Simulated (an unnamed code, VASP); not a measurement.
**Two plane-wave programs on BaF2**

The input INCAR:

```
SYSTEM = BaF2
PREC = Accurate ; ENCUT = 1350
EDIFF = 1E-6 ; ISMEAR = 0
SIGMA = 0.05 ; LREAL = .False.
LASPH = .True. ; NELM = 120
ALGO = Normal ; ISIF = 2
LWAVE = .False. ; LCHARG = .True.
GGA = PE ; LELF = .True.
LVHAR = .True. ; NBANDS = 19
GGA_COMPAT = .False.
```

File KPOINTS:

```
Automatic mesh
0
Gamma
  6 6 6
  0 0 0
```

The input POSCAR:

```
BaF2
1.0
    0.0000000000      3.0225487500      3.0225487500
    3.0225487500      0.0000000000      3.0225487500
    3.0225487500      3.0225487500      0.0000000000
Ba F
1 2
Direct
    0.0000000000      0.0000000000      0.0000000000
    0.2500000000      0.2500000000      0.2500000000
    0.7500000000      0.7500000000      0.7500000000
```

Input for the unnamed code:

```yaml
crystal:
  lattice:
    - [0.0, 3.02254875, 3.02254875]
    - [3.02254875, 0.0, 3.02254875]
    - [3.02254875, 3.02254875, 0.0]
  atoms:
    - { symbol: Ba, position: [0.0, 0.0, 0.0] }
    - { symbol: F, position: [0.25, 0.25, 0.25] }
    - { symbol: F, position: [0.75, 0.75, 0.75] }
basis:
  ecutwfc: 420
kpoints:
  mp_grid: { grid: [6, 6, 6] }
hamiltonian:
  xc: pbe
scf:
  occupations: { method: gaussian, width: 0.05 }
output:
  forces: true
  stress: true
  eigenvalues: true
```

Change from the starting cell: strain -0.025 along x and y, -0.025 along z, atoms carried along.

Alike in both runs: task single point; functional PBE; k mesh 6 × 6 × 6; occupations gaussian, width 0.05 eV; no spin polarisation.

|  | VASP | unnamed code |
| --- | --- | --- |
| version | VASP 6.6.1 | unnamed code |
| potentials or method | VASP PAW PBE potentials, release 64 (Ba_sv, F_h) | scalar-relativistic, plane waves, PAW |
| plane-wave cutoff (eV) | 1350 | 420 |
| valence electrons in the cell | 24 | 24 |

The unnamed code gave:

| Quantity | Value |
| --- | --- |
| gap on the k mesh at the Fermi level (eV) | 7.20 |
| least direct gap on the mesh (eV) | 7.32 |
| pressure (GPa) | 6.7 |

Q: Which values does VASP return?

A: gap on the k mesh at the Fermi level (eV): 7.13; least direct gap on the mesh (eV): 7.22; pressure (GPa): 8.1.

Neither program's run includes spin-orbit coupling.

Cost of the runs:

|  | unnamed code | VASP |
| --- | --- | --- |
| wall time | 1.2 s | not given |
| run on | 1 thread | 1 core |
| processor | Intel Xeon Platinum 8259CL (Skylake/Cascade Lake) | AMD EPYC 7R13 (Zen 3) |
| launch command | `dft run input.yaml --threads 1 --pin off --max-ram 2560MiB --backend cpu --events-out ev --progress --plain --runs-dir out` | `mpirun -np 1 vasp_std > vasp.out` |

Each run was timed once on a shared host, so it is rough. A time includes anything else that the run computed. The unnamed code was a development build. These times show the scale of the cost.
